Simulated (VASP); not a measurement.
# Nb2Te5 (P-3m1) in VASP: notebook

Nb2Te5 is run at these levels: PBE; tasks: single point.

Program: VASP 6.6.1. These are calculated values, not measurements. Logs are shortened: lines on timing, memory, paths and dates and some standing lists are left out, and cuts for length are marked.

## Step 1: The cell of the first run

The structure is trigonal, space group P-3m1 (No. 164). Conventional cell: a = 3.606 Å, b = 3.606 Å, c = 18.262 Å, α = 90.00°, β = 90.00°, γ = 120.00°. Nb (site symmetry 3m) has 6 Te at 2.81 Å and 6 Nb at 3.61 Å within 3.7 Å. Within 3.8 Å of Te (site symmetry 3m) lie 3 Nb at 2.81 Å and 9 Te at 3.61 to 3.78 Å. Within 3.7 Å of Te (site symmetry 3m) lie 3 Nb at 2.81 Å and 6 Te at 3.61 Å. Within 4.7 Å of Te (site symmetry -3m) lie 12 Te at 3.61 to 3.78 Å.

## Step 2: Single point, PBE, collinear spin

INCAR

```
PREC     = Accurate       # precision mode
ENCUT    = 500            # plane-wave cutoff, eV
EDIFF    = 1E-6           # SCF threshold, eV
ISMEAR   = 0              # smearing method
SIGMA    = 0.1            # smearing width, eV
LREAL    = False          # projectors in reciprocal space
LASPH    = True           # aspherical terms in the spheres
NELM     = 200            # most SCF steps
ALGO     = Normal         # electronic algorithm
ISIF     = 2              # what is computed and relaxed
LWAVE    = False          # write WAVECAR
LCHARG   = True           # write CHGCAR
ISPIN    = 2              # spin polarisation
MAGMOM   = 1 1 0 0 0 0 0  # initial moments
LORBIT   = 11             # projections on sites
LMAXMIX  = 4              # l up to which the mixer works
GGA      = PE             # functional
LELF     = True           # ELF
LVHAR    = True         
NBANDS   = 41             # bands
GGA_COMPAT= False
```

KPOINTS

```
Automatic mesh
0
Gamma
  6 6 1
```

POSCAR

```
Nb2Te5
1.0
    3.6058866191      0.0000000000      0.0000000000
   -1.8029433096      3.1227894153      0.0000000000
    0.0000000000      0.0000000000     18.2619957105
Nb Te
2 5
Direct
    0.0000000000      0.0000000000      0.7234947277
    0.0000000000      0.0000000000      0.2765052723
    0.6666666667      0.3333333333      0.8269591287
    0.3333333333      0.6666666667      0.6204875223
    0.3333333333      0.6666666667      0.1730408713
    0.6666666667      0.3333333333      0.3795124777
    0.0000000000      0.0000000000      0.0000000000
```

Potentials or basis: VASP PAW PBE potentials, release 64 (Nb_sv, Te).

On the command line:

```
cat potpaw_PBE.64/Nb_sv/POTCAR potpaw_PBE.64/Te/POTCAR > POTCAR
mpirun -np 1 vasp_std > vasp.out
```

OUTCAR:

```text
PREC = Accurate
   ENCUT = 500
   EDIFF = 1E-6
   ISMEAR = 0
   LREAL = False
   LASPH = True
   NELM = 200
   ISIF = 2
   ISPIN = 2
   LORBIT = 11
   GGA = PE

 ion  position               nearest neighbor table
   1  0.000  0.000  0.723-   4 2.81   4 2.81   4 2.81   3 2.81   3 2.81   3 2.81
   2  0.000  0.000  0.277-   6 2.81   6 2.81   6 2.81   5 2.81   5 2.81   5 2.81
   3  0.667  0.333  0.827-   1 2.81   1 2.81   1 2.81
   4  0.333  0.667  0.620-   1 2.81   1 2.81   1 2.81
   5  0.333  0.667  0.173-   2 2.81   2 2.81   2 2.81
   6  0.667  0.333  0.380-   2 2.81   2 2.81   2 2.81
   7  0.000  0.000  0.000-

  LATTYP: Found a hexagonal cell.
 ALAT       =     3.6058866191
 C/A-ratio  =     5.0644952655

  Lattice vectors:

 A1 = (   3.6058866191,   0.0000000000,   0.0000000000)
 A2 = (  -1.8029433096,   3.1227894153,   0.0000000000)
 A3 = (   0.0000000000,   0.0000000000,  18.2619957105)

Analysis of symmetry for initial positions (statically):
=====================================================================
 Subroutine PRICEL returns:
 Original cell was already a primitive cell.

 Routine SETGRP: Setting up the symmetry group for a
 hexagonal supercell.

 Subroutine GETGRP returns: Found 12 space group operations
 (whereof 12 operations were pure point group operations)
 out of a pool of 24 trial point group operations.

The static configuration has the point symmetry D_3d.

Analysis of symmetry for dynamics (positions and initial velocities):
=====================================================================
 Subroutine PRICEL returns:
 Original cell was already a primitive cell.

 Routine SETGRP: Setting up the symmetry group for a
 hexagonal supercell.

 Subroutine GETGRP returns: Found 12 space group operations
 (whereof 12 operations were pure point group operations)
 out of a pool of 24 trial point group operations.

The dynamic configuration has the point symmetry D_3d.

Analysis of structural, dynamic, and magnetic symmetry:
=====================================================================
 Subroutine PRICEL returns:
 Original cell was already a primitive cell.

 Routine SETGRP: Setting up the symmetry group for a
[... 129 lines left out ...]
 spin polarized calculation
 Gauss-broadening in eV      SIGMA  =   0.10
  energy-cutoff  :      500.00
  volume of cell :      205.64
 maximum number of plane-waves:      5263
 NGX is ok and might be reduce to    28

 number of electron      56.0000001 magnetization       0.0020521

 number of electron      56.0000001 magnetization      -0.0009248

 Free energy of the ion-electron system (eV)
  ---------------------------------------------------
  ext. energy  EPLUGINS =         0.00000000
  ---------------------------------------------------
  free energy    TOTEN  =       -38.00768566 eV

  energy without entropy =      -37.97132271  energy(sigma->0) =      -37.98950419

 E-fermi :   6.8439     XC(G=0):  -9.6282

 val. band max:        6.8393261856   @ k =   0.1667   0.1667   0.0000
 cond. band min:       6.8729580558   @ k =   0.1667   0.0000   0.0000
 fundamental gap:      0.0336318702
 Fermi energy:         6.8439193092

 spin component 1

 k-point     1 :       0.0000    0.0000    0.0000
  band No.  band energies     occupation
      1     -48.5676      1.00000
      2     -48.5676      1.00000
      3     -24.6033      1.00000
      4     -24.6033      1.00000
      5     -24.5990      1.00000
      6     -24.5990      1.00000
[... 290 lines left out ...]
     39      11.2277      0.00000
     40      12.3797      0.00000
 Fermi energy:         6.8439193092

 spin component 2

 k-point     1 :       0.0000    0.0000    0.0000
  band No.  band energies     occupation
      1     -48.5681      1.00000
      2     -48.5681      1.00000
      3     -24.6038      1.00000
      4     -24.6038      1.00000
      5     -24.5995      1.00000
      6     -24.5995      1.00000
[... 290 lines left out ...]
     39      11.2275      0.00000
     40      12.3795      0.00000
 [bands above 40 left out]

------------------------ aborting loop because EDIFF is reached ----------------------------------------

  FORCE on cell =-STRESS in cart. coord.  units (eV):
  Direction    XX          YY          ZZ          XY          YZ          ZX
  --------------------------------------------------------------------------------------
  -------------------------------------------------------------------------------------
  Total       -0.3864357     -0.3864357      0.3553179      0.0000000      0.0000000     -0.0000000
  in kB       -3.0108201     -3.0108201      2.7683730      0.0000000      0.0000000     -0.0000000
  external PRESSURE =      -1.0844224 kB  Pullay stress =       0.0000000 kB

 VOLUME and BASIS-vectors are now :
 -----------------------------------------------------------------------------
  energy-cutoff  :      500.00
  volume of cell :      205.64
      direct lattice vectors                 reciprocal lattice vectors
     3.605886619  0.000000000  0.000000000     0.277324305  0.160113262  0.000000000
    -1.802943310  3.122789415  0.000000000     0.000000000  0.320226524  0.000000000
     0.000000000  0.000000000 18.261995710     0.000000000  0.000000000  0.054758528

 POSITION                                       TOTAL-FORCE (eV/Angst)
 -----------------------------------------------------------------------------------
      0.00000      0.00000     13.21246        -0.000000      0.000000      0.036368
      0.00000      0.00000      5.04954        -0.000000      0.000000     -0.036368
      1.80294      1.04093     15.10192        -0.000000     -0.000000     -0.117325
     -0.00000      2.08186     11.33134         0.000000     -0.000000     -0.006307
     -0.00000      2.08186      3.16007         0.000000      0.000000      0.117325
      1.80294      1.04093      6.93066        -0.000000      0.000000      0.006307
      0.00000      0.00000      0.00000        -0.000000      0.000000      0.000000
 -----------------------------------------------------------------------------------
    total drift:                               -0.000000      0.000000      0.000000

  FREE ENERGIE OF THE ION-ELECTRON SYSTEM (eV)
  ---------------------------------------------------
  free  energy   TOTEN  =       -38.0076856646 eV

  energy  without entropy=      -37.9713227091  energy(sigma->0) =      -37.98950419

 total charge

# of ion       s       p       d       tot
------------------------------------------
    1        2.146   6.000   2.435  10.580
    2        2.146   6.000   2.435  10.580
    3        1.399   1.933   0.059   3.391
    4        1.386   1.979   0.051   3.416
    5        1.399   1.933   0.059   3.391
    6        1.386   1.979   0.051   3.416
    7        1.427   1.757   0.019   3.203
--------------------------------------------------
tot         11.289  21.580   5.109  37.978

 magnetization (x)

# of ion       s       p       d       tot
------------------------------------------
    1        0.000  -0.000  -0.001  -0.001
    2        0.000  -0.000  -0.001  -0.001
    3       -0.000   0.000  -0.000   0.000
    4        0.000   0.000  -0.000   0.000
    5       -0.000   0.000  -0.000   0.000
    6        0.000   0.000  -0.000   0.000
    7       -0.000   0.000   0.000   0.000
--------------------------------------------------
tot          0.000   0.000  -0.001  -0.001
```

OSZICAR:

```text
N       E                     dE             d eps       ncg     rms          rms(c)
DAV:   1     0.424700254369E+03    0.42470E+03   -0.24728E+04  1188   0.116E+03
DAV:   2     0.360500298083E+00   -0.42434E+03   -0.41016E+03  1564   0.350E+02
DAV:   3    -0.357546473263E+02   -0.36115E+02   -0.35378E+02  1728   0.863E+01
[... 18 lines left out ...]
DAV:  22    -0.380076781558E+02   -0.81552E-05   -0.22364E-05  1695   0.175E-02    0.103E-02
DAV:  23    -0.380076828549E+02   -0.46991E-05   -0.11650E-05  1572   0.129E-02    0.762E-03
DAV:  24    -0.380076843571E+02   -0.15021E-05   -0.44048E-06  1339   0.790E-03    0.600E-03
DAV:  25    -0.380076853817E+02   -0.10247E-05   -0.10682E-06   951   0.562E-03    0.321E-03
DAV:  26    -0.380076856646E+02   -0.28286E-06   -0.10377E-06   920   0.538E-03
   1 F= -.38007686E+02 E0= -.37989504E+02  d E =-.363630E-01  mag=    -0.0009
```

stdout:

```text
POSCAR found type information on POSCAR NbTe
 POSCAR found :  2 types and       7 ions
 scaLAPACK will be used
 LDA part: xc-table for (Slater+PW92), standard interpolation
 POSCAR, INCAR and KPOINTS ok, starting setup
 FFT: planning ... GRIDC
 FFT: planning ... GRID_SOFT
 FFT: planning ... GRID
 WAVECAR not read
 entering main loop
```

It took 10 min on 1 thread of Intel Xeon 8259CL, shared host; peak memory 0.43 GiB.

Results:

| Item | Value |
| --- | --- |
| Free energy | -38.0077 eV |
| Pressure | -0.1 GPa |
| Largest force | 0.117 eV/Å |
| Band gap on the k mesh | zero (filled and empty bands overlap) |
| Net moment | 0.00 μB per cell |
| Valence electrons inside the program's atomic spheres | Nb 10.58; Te 3.39, 3.42, 3.20 (each value once) |

Forces on the atoms (eV/Å):
```
Nb   0.000  0.000  0.036
Nb   0.000  0.000 -0.036
Te   0.000  0.000 -0.117
Te   0.000  0.000 -0.006
Te   0.000  0.000  0.117
Te   0.000  0.000  0.006
Te   0.000  0.000  0.000
```

Levels at points of the mesh, in eV from the Fermi level:
Spin up:
| k point | band 24 | band 25 | band 26 | band 27 | band 28 | band 29 | band 30 | band 31 | band 32 | band 33 |
| --- | --- | --- | --- | --- | --- | --- | --- | --- | --- | --- |
| (0.00, 0.00, 0.00) | 0.07 | 0.07 | 0.07 | 0.07 | 0.49 | 1.18 | 1.18 | 1.19 | 1.19 | 1.99 |
| (0.50, 0.00, 0.00) | -2.03 | -1.19 | -1.14 | -0.67 | -0.66 | -0.58 | 0.46 | 1.62 | 1.62 | 1.89 |
Spin down:
| k point | band 25 | band 26 | band 27 | band 28 | band 29 | band 30 | band 31 | band 32 |
| --- | --- | --- | --- | --- | --- | --- | --- | --- |
| (0.00, 0.00, 0.00) | 0.07 | 0.07 | 0.07 | 0.49 | 1.18 | 1.18 | 1.19 | 1.19 |
| (0.50, 0.00, 0.00) | -1.20 | -1.14 | -0.67 | -0.65 | -0.58 | 0.46 | 1.62 | 1.62 |

Caveat: spin-orbit coupling is left out, which moves the levels of the heavy elements; this functional lacks dispersion, which binds layers or chains, so the pressure and a relaxed spacing across them are unreliable.

## Step 3: Single point, PBE

This run uses another cell than the first one, of 27.67 Å³/atom.

INCAR

```
SYSTEM = Nb2Te5
PREC     = Accurate       ! precision mode
ENCUT    = 500            ! plane-wave cutoff, eV
EDIFF    = 1E-6           ! SCF threshold, eV
ISMEAR   = 0              ! smearing method
SIGMA    = 0.1            ! smearing width, eV
LREAL    = .False.        ! projectors in reciprocal space
LASPH    = .True.         ! aspherical terms in the spheres
NELM     = 120            ! most SCF steps
ALGO     = Normal         ! electronic algorithm
ISIF     = 2              ! what is computed and relaxed
LWAVE    = .False.        ! write WAVECAR
LCHARG   = .False.        ! write CHGCAR
GGA      = PE             ! functional
NBANDS   = 37             ! bands
GGA_COMPAT= .False.
```

KPOINTS

```
Automatic mesh
0
Gamma
  6 6 1
  0 0 0
```

POSCAR

```
Nb2Te5
1.0
    3.6606781661      0.0000000000      0.0000000000
   -1.8303390830      3.1702402869      0.0000000000
    0.0000000000      0.0000000000     16.6887730771
Nb Te
2 5
Direct
    0.0000000000      0.0000000000      0.2936117163
    0.0000000000      0.0000000000      0.7063882837
    0.3333333333      0.6666666667      0.1833047369
    0.3333333333      0.6666666667      0.4041929045
    0.6666666667      0.3333333333      0.5958070955
    0.6666666667      0.3333333333      0.8166952631
    0.0000000000      0.0000000000      0.0000000000
```

Potentials or basis: VASP PAW PBE potentials, release 64 (Nb_sv, Te).

On the command line:

```
cat potpaw_PBE.64/Nb_sv/POTCAR potpaw_PBE.64/Te/POTCAR > POTCAR
mpirun -np 1 vasp_std > vasp.out
```

OUTCAR:

```text
SYSTEM = Nb2Te5
   PREC = Accurate
   ENCUT = 500
   EDIFF = 1E-6
   ISMEAR = 0
   LREAL = .False.
   LASPH = .True.
   NELM = 120
   ISIF = 2
   GGA = PE

 ion  position               nearest neighbor table
   1  0.000  0.000  0.294-   3 2.80   3 2.80   3 2.80   4 2.81   4 2.81   4 2.81
   2  0.000  0.000  0.706-   6 2.80   6 2.80   6 2.80   5 2.81   5 2.81   5 2.81
   3  0.333  0.667  0.183-   1 2.80   1 2.80   1 2.80
   4  0.333  0.667  0.404-   1 2.81   1 2.81   1 2.81
   5  0.667  0.333  0.596-   2 2.81   2 2.81   2 2.81
   6  0.667  0.333  0.817-   2 2.80   2 2.80   2 2.80
[... 472 lines left out ...]
  Total       -0.5845865     -0.5845865      0.8409523     -0.0000000      0.0000000     -0.0000000
  in kB       -4.8359436     -4.8359436      6.9567088     -0.0000000      0.0000000     -0.0000000
  external PRESSURE =      -0.9050594 kB  Pullay stress =       0.0000000 kB

 VOLUME and BASIS-vectors are now :
 -----------------------------------------------------------------------------
  energy-cutoff  :      500.00
  volume of cell :      193.68
      direct lattice vectors                 reciprocal lattice vectors
     3.660678166  0.000000000  0.000000000     0.273173427  0.157716752  0.000000000
    -1.830339083  3.170240287  0.000000000     0.000000000  0.315433503  0.000000000
     0.000000000  0.000000000 16.688773077     0.000000000  0.000000000  0.059920522

 POSITION                                       TOTAL-FORCE (eV/Angst)
 -----------------------------------------------------------------------------------
      0.00000      0.00000      4.90002        -0.000000      0.000000      0.335560
      0.00000      0.00000     11.78875         0.000000      0.000000     -0.335560
     -0.00000      2.11349      3.05913         0.000000     -0.000000     -0.172826
     -0.00000      2.11349      6.74548        -0.000000      0.000000     -0.084179
      1.83034      1.05675      9.94329         0.000000     -0.000000      0.084179
      1.83034      1.05675     13.62964        -0.000000      0.000000      0.172826
      0.00000      0.00000      0.00000        -0.000000      0.000000     -0.000000
 -----------------------------------------------------------------------------------
    total drift:                                0.000000     -0.000000      0.000000

  FREE ENERGIE OF THE ION-ELECTRON SYSTEM (eV)
  ---------------------------------------------------
  free  energy   TOTEN  =       -37.9519287425 eV

  energy  without entropy=      -37.9212262459  energy(sigma->0) =      -37.93657749
```

OSZICAR:

```text
N       E                     dE             d eps       ncg     rms          rms(c)
DAV:   1     0.437467502576E+03    0.43747E+03   -0.24979E+04   534   0.129E+03
DAV:   2    -0.255934707840E+00   -0.43772E+03   -0.42683E+03   724   0.391E+02
DAV:   3    -0.359097118105E+02   -0.35654E+02   -0.34954E+02   756   0.928E+01
DAV:   4    -0.392763138135E+02   -0.33666E+01   -0.33465E+01   916   0.287E+01
DAV:   5    -0.393786282630E+02   -0.10231E+00   -0.10223E+00   756   0.369E+00    0.148E+01
DAV:   6    -0.386845406493E+02    0.69409E+00   -0.99020E+00   884   0.144E+01    0.906E+00
DAV:   7    -0.399393844494E+02   -0.12548E+01   -0.34360E+01   844   0.133E+01    0.702E+00
DAV:   8    -0.380280484105E+02    0.19113E+01   -0.11053E+01   701   0.920E+00    0.345E+00
DAV:   9    -0.379533339504E+02    0.74714E-01   -0.73795E-01   724   0.422E+00    0.141E+00
DAV:  10    -0.379566194365E+02   -0.32855E-02   -0.14617E-01   948   0.143E+00    0.942E-01
DAV:  11    -0.379543699883E+02    0.22494E-02   -0.10402E-02   796   0.589E-01    0.461E-01
DAV:  12    -0.379524674661E+02    0.19025E-02   -0.23770E-02   788   0.528E-01    0.232E-01
DAV:  13    -0.379519887040E+02    0.47876E-03   -0.25523E-03   610   0.210E-01    0.110E-01
DAV:  14    -0.379519717537E+02    0.16950E-04   -0.21086E-04   767   0.790E-02    0.760E-02
DAV:  15    -0.379519507161E+02    0.21038E-04   -0.22209E-05   704   0.220E-02    0.618E-02
DAV:  16    -0.379519286402E+02    0.22076E-04   -0.12431E-04   663   0.496E-02    0.161E-02
DAV:  17    -0.379519286748E+02   -0.34564E-07   -0.10052E-05   572   0.129E-02    0.140E-02
DAV:  18    -0.379519287425E+02   -0.67717E-07   -0.63381E-07   407   0.589E-03
   1 F= -.37951929E+02 E0= -.37936577E+02  d E =-.307025E-01
```

stdout:

```text
POSCAR found type information on POSCAR NbTe
 POSCAR found :  2 types and       7 ions
 scaLAPACK will be used
 LDA part: xc-table for (Slater+PW92), standard interpolation
 POSCAR, INCAR and KPOINTS ok, starting setup
 FFT: planning ... GRIDC
 FFT: planning ... GRID_SOFT
 FFT: planning ... GRID
 WAVECAR not read
 entering main loop
```

Wall time 2.2 min (1 thread of Intel Xeon 8481C, shared host); peak memory 0.32 GiB.

What came out:

| Property | Result |
| --- | --- |
| Free energy | -37.9519 eV |
| Pressure | -0.1 GPa |
| Largest force | 0.336 eV/Å |
| Band gap on the k mesh | zero (bands 28 and 29 overlap by 1.53 eV) |

Forces on the atoms (eV/Å):
```
Nb   0.000  0.000  0.336
Nb   0.000  0.000 -0.336
Te   0.000  0.000 -0.173
Te   0.000  0.000 -0.084
Te   0.000  0.000  0.084
Te   0.000  0.000  0.173
Te   0.000  0.000  0.000
```

Caveat: the k points lie up to 0.38 Å⁻¹ apart, too coarse for converged energies and pressures of a metal; spin-orbit coupling is left out, which moves the levels of the heavy elements; this functional lacks dispersion, which binds layers or chains, so the pressure and a relaxed spacing across them are unreliable.

The gap in the log of VASP goes by the Fermi energy; the results here count the filled bands.